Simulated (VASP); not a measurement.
# SnO (P4/nmm) in VASP: notebook, part 2 of 2

VASP 6.6.1.

**3. Electric field gradients, LDA (zz strain of -1 %)**

INCAR reads:

```
SYSTEM = SnO
  ALGO = Normal
  EDIFF = 1E-8
  ENCUT = 1000
  GGA_COMPAT = .False.
  ISIF = 2
  ISMEAR = -1
  LASPH = .True.
  LCHARG = .False.
  LEFG = .True.
  LREAL = .False.
  LWAVE = .False.
  NBANDS = 28
  NELM = 120
  PREC = Accurate
  SIGMA = 0.02
```

KPOINTS reads:

```
k-points
0
Gamma
  6 6 5
  0 0 0
```

POSCAR reads:

```
SnO
1.0
    3.8020000000      0.0000000000      0.0000000000
    0.0000000000      3.8020000000      0.0000000000
    0.0000000000      0.0000000000      4.7876400000
Sn O
2 2
Direct
    0.0000000000      0.5000000000      0.2385000000
    0.5000000000      0.0000000000      0.7615000000
    0.0000000000      0.0000000000      0.0000000000
    0.5000000000      0.5000000000      0.0000000000
```

Potentials or basis: VASP PAW LDA potentials, release 64 (Sn_d, O_h).

Started as:

```bash
$ cat potpaw_LDA.64/Sn_d/POTCAR potpaw_LDA.64/O_h/POTCAR > POTCAR
$ mpirun -np 1 vasp_std > vasp.out
```

OUTCAR:

```text
SYSTEM = SnO
   EDIFF = 1E-8
   ENCUT = 1000
   ISIF = 2
   ISMEAR = -1
   LASPH = .True.
   LREAL = .False.
   NELM = 120
   PREC = Accurate

 ion  position               nearest neighbor table
   1  0.000  0.500  0.239-   3 2.22   4 2.22   3 2.22   4 2.22   2 3.53   2 3.53   2 3.53   2 3.53
                             2 3.67   2 3.67   2 3.67   2 3.67
   2  0.500  0.000  0.761-   3 2.22   4 2.22   4 2.22   3 2.22   1 3.53   1 3.53   1 3.53   1 3.53
                             1 3.67   1 3.67   1 3.67   1 3.67
   3  0.000  0.000  0.000-   1 2.22   2 2.22   1 2.22   2 2.22
   4  0.500  0.500  0.000-   1 2.22   2 2.22   2 2.22   1 2.22

  LATTYP: Found a simple tetragonal cell.
 ALAT       =     3.8020000000
 C/A-ratio  =     1.2592425039

  Lattice vectors:

 A1 = (   3.8020000000,   0.0000000000,   0.0000000000)
 A2 = (   0.0000000000,   3.8020000000,   0.0000000000)
 A3 = (   0.0000000000,   0.0000000000,   4.7876400000)

Analysis of symmetry for initial positions (statically):
=====================================================================
 Subroutine PRICEL returns:
 Original cell was already a primitive cell.

 Routine SETGRP: Setting up the symmetry group for a
 simple tetragonal supercell.

 Subroutine GETGRP returns: Found 16 space group operations
 (whereof  8 operations were pure point group operations)
 out of a pool of 16 trial point group operations.

The static configuration has the point symmetry D_2d.
 The point group associated with its full space group is D_4h.

Analysis of symmetry for dynamics (positions and initial velocities):
=====================================================================
 Subroutine PRICEL returns:
 Original cell was already a primitive cell.

 Routine SETGRP: Setting up the symmetry group for a
 simple tetragonal supercell.

 Subroutine GETGRP returns: Found 16 space group operations
 (whereof  8 operations were pure point group operations)
 out of a pool of 16 trial point group operations.

The dynamic configuration has the point symmetry D_2d.
 The point group associated with its full space group is D_4h.

 Subroutine INISYM returns: Found 16 space group operations
 (whereof  8 operations are pure point group operations),
 and found     1 'primitive' translations

----------------------------------------------------------------------------------------

                                     Primitive cell

  volume of cell :      69.2063

  direct lattice vectors                    reciprocal lattice vectors
     3.802000000  0.000000000  0.000000000     0.263019463  0.000000000  0.000000000
     0.000000000  3.802000000  0.000000000     0.000000000  0.263019463  0.000000000
     0.000000000  0.000000000  4.787640000     0.000000000  0.000000000  0.208871177

  length of vectors
     3.802000000  3.802000000  4.787640000     0.263019463  0.263019463  0.208871177

  position of ions in fractional coordinates (direct lattice)
     0.000000000  0.500000000  0.238500000
     0.500000000  0.000000000  0.761500000
     0.000000000  0.000000000  0.000000000
     0.500000000  0.500000000  0.000000000

  ion indices of the primitive-cell ions
   primitive index   ion index
                 1           1
                 2           2
                 3           3
[... 91 lines left out ...]
   IMIX   =      4    mixing-type and parameters
     AMIX     =   0.40;   BMIX     =  1.00
     AMIX_MAG =   1.60;   BMIX_MAG =  1.00
  volume/ion in A,a.u.               =      17.30       116.76
  Fermi-wavevector in a.u.,A,eV,Ry     =   1.363681  2.576984 25.301762  1.859627
  Thomas-Fermi vector in A             =   2.490063
   LORBIT       =      0    0 simple, 1 ext, 2 COOP (PROOUT), +10 PAW based schemes
   GGA     = CA    functional components
   LHFCALC =     F    Hartree Fock is set to
   AEXX    =    0.0000 exact exchange contribution
   IVDW    =     0    specifies the selected vdW correction
   LEPSILON=     F    determine dielectric tensor
   LRPA    =     F    only Hartree local field effects (RPA)
 non-spin polarized calculation
  energy-cutoff  :     1000.00
  volume of cell :       69.21
 maximum number of plane-waves:      5005
 NGX is ok and might be reduce to    40

 number of electron      40.0000002 magnetization

 Free energy of the ion-electron system (eV)
  ---------------------------------------------------
  ext. energy  EPLUGINS =         0.00000000
  ---------------------------------------------------
  free energy    TOTEN  =       -25.73345043 eV

  energy without entropy =      -25.73323538  energy(sigma->0) =      -25.73334291

 E-fermi :   7.2251     XC(G=0): -10.7339

 val. band max:        7.1741084768   @ k =   0.0000   0.0000   0.0000
 cond. band min:       7.2802699913   @ k =   0.5000   0.5000   0.0000
 fundamental gap:      0.1061615144
 Fermi energy:         7.2250651633

 k-point     1 :       0.0000    0.0000    0.0000
  band No.  band energies     occupation
      1     -14.6776      2.00000
      2     -14.2367      2.00000
      3     -14.2367      2.00000
      4     -14.2259      2.00000
      5     -14.1778      2.00000
      6     -14.1769      2.00000
[... 733 lines left out ...]
     27      16.2861      0.00000
     28      16.2861      0.00000

 [... further k-points ...]

------------------------ aborting loop because EDIFF is reached ----------------------------------------

  FORCE on cell =-STRESS in cart. coord.  units (eV):
  Direction    XX          YY          ZZ          XY          YZ          ZX
  --------------------------------------------------------------------------------------
  -------------------------------------------------------------------------------------
  Total       -0.8163071     -0.8163071     -0.5101477      0.0000000     -0.0000000      0.0000000
  in kB      -18.8981120    -18.8981120    -11.8102967      0.0000000     -0.0000000      0.0000000
  external PRESSURE =     -16.5355069 kB  Pullay stress =       0.0000000 kB

 VOLUME and BASIS-vectors are now :
 -----------------------------------------------------------------------------
  energy-cutoff  :     1000.00
  volume of cell :       69.21
      direct lattice vectors                 reciprocal lattice vectors
     3.802000000  0.000000000  0.000000000     0.263019463  0.000000000  0.000000000
     0.000000000  3.802000000  0.000000000     0.000000000  0.263019463  0.000000000
     0.000000000  0.000000000  4.787640000     0.000000000  0.000000000  0.208871177

 POSITION                                       TOTAL-FORCE (eV/Angst)
 -----------------------------------------------------------------------------------
      0.00000      1.90100      1.14185         0.000000      0.000000      0.026111
      1.90100      0.00000      3.64579         0.000000     -0.000000     -0.026111
      0.00000      0.00000      0.00000         0.000000      0.000000      0.000000
      1.90100      1.90100      0.00000         0.000000     -0.000000      0.000000
 -----------------------------------------------------------------------------------
    total drift:                               -0.000000      0.000000      0.000000

  FREE ENERGIE OF THE ION-ELECTRON SYSTEM (eV)
  ---------------------------------------------------
  free  energy   TOTEN  =       -25.7334504267 eV

  energy  without entropy=      -25.7332353840  energy(sigma->0) =      -25.73334291

 Electric field gradients (V/A^2)
---------------------------------------------------------------------
 ion       V_xx      V_yy      V_zz      V_xy      V_xz      V_yz
---------------------------------------------------------------------
   1      81.750    81.750  -163.500    -0.000     0.000     0.000
   2      81.750    81.750  -163.500     0.000     0.000    -0.000
   3       0.335     0.335    -0.670     0.000     0.000    -0.000
   4       0.335     0.335    -0.670    -0.000     0.000    -0.000
---------------------------------------------------------------------

 Electric field gradients after diagonalization (V/A^2)
 (convention: |V_zz| > |V_xx| > |V_yy|)
----------------------------------------------------------------------
 ion       V_xx      V_yy      V_zz     asymmetry (V_yy - V_xx)/ V_zz
----------------------------------------------------------------------
   1      81.750    81.750  -163.500       0.000
   2      81.750    81.750  -163.500       0.000
   3       0.335     0.335    -0.670       0.000
   4       0.335     0.335    -0.670       0.000
----------------------------------------------------------------------

           NMR quadrupolar parameters

 Cq : quadrupolar parameter    Cq=e*Q*V_zz/h
 eta: asymmetry parameters     (V_yy - V_xx)/ V_zz
 Q  : nuclear electric quadrupole moment in mb (millibarn)
----------------------------------------------------------------------
 ion       Cq(MHz)       eta       Q (mb)
----------------------------------------------------------------------
   1      -0.395       0.000       1.000
   2      -0.395       0.000       1.000
   3      -0.002       0.000       1.000
   4      -0.002       0.000       1.000
----------------------------------------------------------------------
```

stdout:

```text
POSCAR found type information on POSCAR SnO
 POSCAR found :  2 types and       4 ions
 scaLAPACK will be used
 LDA part: xc-table for (Slater(with rela. corr.)+CA(PZ))
 , standard interpolation
 POSCAR, INCAR and KPOINTS ok, starting setup
 FFT: planning ... GRIDC
 FFT: planning ... GRID_SOFT
 FFT: planning ... GRID
 WAVECAR not read
 entering main loop
ion   1

ion   2

ion   3

ion   4
```

Run time: 3.8 min. Hardware: 1 thread of Intel Xeon Platinum 8488C (Sapphire Rapids), shared host; peak memory 0.3 GiB.

What came out:

| Item | Value |
| --- | --- |
| Free energy | -25.7335 eV |
| Pressure | -1.7 GPa |
| Largest force | 0.026 eV/Å |
| Band gap on the k mesh | 0.11 eV (least direct gap 1.93 eV) |
| Largest electric field gradient by atom | Sn -163.5; O -0.7 V/Å² |

Forces on the atoms (eV/Å):
```
Sn   0.000  0.000  0.026
Sn   0.000  0.000 -0.026
O    0.000  0.000  0.000
O    0.000  0.000  0.000
```

Levels at points of the mesh, in eV from the valence-band top:
| k point | band 17 | band 18 | band 19 | band 20 | band 21 | band 22 | band 23 | band 24 |
| --- | --- | --- | --- | --- | --- | --- | --- | --- |
| (0.00, 0.00, 0.00) | -3.47 | -3.20 | -3.20 | 0.00 | 2.12 | 4.34 | 4.72 | 4.72 |
| (0.50, 0.00, 0.00) | -4.91 | -4.91 | -2.67 | -2.67 | 3.24 | 3.24 | 5.92 | 5.92 |
| (0.50, 0.50, 0.00) | -2.52 | -2.52 | -1.82 | -1.82 | 0.11 | 0.11 | 4.48 | 4.48 |

Electric field gradients, principal values (V/Å²):
| atom | least | middle | greatest (by size) |
| --- | --- | --- | --- |
| 1 Sn | 81.750 | 81.750 | -163.500 |
| 2 Sn | 81.750 | 81.750 | -163.500 |
| 3 O | 0.335 | 0.335 | -0.670 |
| 4 O | 0.335 | 0.335 | -0.670 |

Caveat: the cell differs from its parent crystal (zz strain of -1 %); semilocal functionals underestimate gaps, and a narrow one can read as zero; without QUAD_EFG the Cq values of the log hold for a quadrupole moment of 1 mb, not for the nuclei; spin-orbit coupling is left out, which moves the levels of the heavy elements. A k mesh can miss the band edges.
